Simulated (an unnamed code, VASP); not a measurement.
## InSb5 in VASP and in the unnamed code

```
CELL_PARAMETERS angstrom
6.50466 0.00000 0.00000
0.00000 6.50466 0.00000
0.00000 0.00000 4.72185
ATOMIC_POSITIONS crystal
In 0.00000 0.00000 0.50000
Sb 0.66640 0.66640 0.00000
Sb 0.33360 0.33360 0.00000
Sb 0.66640 0.33360 0.00000
Sb 0.33360 0.66640 0.00000
Sb 0.00000 0.00000 0.00000
```

Alike in both runs: task relaxation of cell and atoms; functional PBE; k mesh 4 × 4 × 4; occupations gaussian, width 0.1 eV; no spin polarisation.

```csv
,VASP,unnamed code
version,VASP 6.6.1,unnamed code
potentials or method,"VASP PAW PBE potentials, release 64 (In_d, Sb), cutoff 600 eV","scalar-relativistic, plane waves, PAW"
valence electrons in the cell,38,88
```

|  | VASP | unnamed code | unnamed code less VASP |
| --- | --- | --- | --- |
| gap on the k mesh at the Fermi level, each at its own relaxed structure (eV) | none | none | - |
| relaxed volume (Å³/atom) | 51.69 | 51.45 | -0.235 |
| relaxed cell length with the largest relative difference (Å) | 6.144 | 6.125 | -0.0188 |

A gap of «none» marks a metal or a gap that the smearing closes. VASP's potentials hold 38 valence electrons a cell and the unnamed code's 88, so a difference there can come from the potentials and not from the codes.

Spin-orbit coupling is off throughout. Noted on VASP's run: the volume moved by over 15 %.

How long it took:

- unnamed code: 211 s of wall time on 1 thread of an Arm Neoverse V1, started by `dft run input.yaml --threads 1 --pin off --max-ram 2560MiB --backend cpu --events-out ev --progress --plain --runs-dir out`.

Each time is that of a single run on a host shared with other jobs, which can slow it. The unnamed code's time covers its whole relaxation, of 12 steps. The unnamed code was a development build.
